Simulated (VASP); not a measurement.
Input of a VASP 6.6.1 run:

File INCAR:

```
ALGO = Normal
EDIFF = 1E-6
ENCUT = 600
GGA = PE
GGA_COMPAT = False
ISIF = 2
ISMEAR = 0
LASPH = True
LCHARG = True
LELF = True
LMAXMIX = 6
LREAL = False
LVHAR = True
LWAVE = False
NBANDS = 16
NELM = 200
PREC = Accurate
SIGMA = 0.2
```

File KPOINTS:

```
k-points
0
Gamma
  5 5 5
```

POSCAR

```
DyMgF
1.0
    4.0800887974      0.0000000000      0.0000000000
    0.0000000000      4.0800887974      0.0000000000
    0.0000000000      0.0000000000      4.3442289019
Dy Mg F
1 1 1
Direct
    0.0000000000      0.0000000000      0.5000000000
    0.5000000000      0.5000000000      0.0000000000
    0.0000000000      0.0000000000      0.0000000000
```

Potentials or basis: VASP PAW PBE potentials, release 64 (Dy_3, Mg, F), 4f in core.

Launch:

```sh
$ cat potpaw_PBE.64/Dy_3/POTCAR potpaw_PBE.64/Mg/POTCAR potpaw_PBE.64/F/POTCAR > POTCAR
$ mpirun -np 1 vasp_std > vasp.out
```

Question: Estimate the pressure.

Answer: 0.5 GPa.

Question: Predict the band gap on the k mesh.

Answer: Zero (bands 9 and 10 overlap by 0.44 eV).

Stress tensor (GPa, compression positive):
```
-0.04  0.00  0.00
 0.00 -0.04  0.00
 0.00  0.00  1.69
```

Caveat: spin-orbit coupling is left out, which moves the levels of the heavy elements; the 4f electrons are frozen in the core, so they carry no moment and show no levels; the run has no spin polarisation. Spin polarisation is off, so any magnetic state and its effect on volume and gap are missing.

The PBE single point behind this (3 atoms in its input) took 14 s of wall time on one MPI rank of AMD EPYC 9R45 (Zen 5). The host was shared with other jobs, which can slow a run.
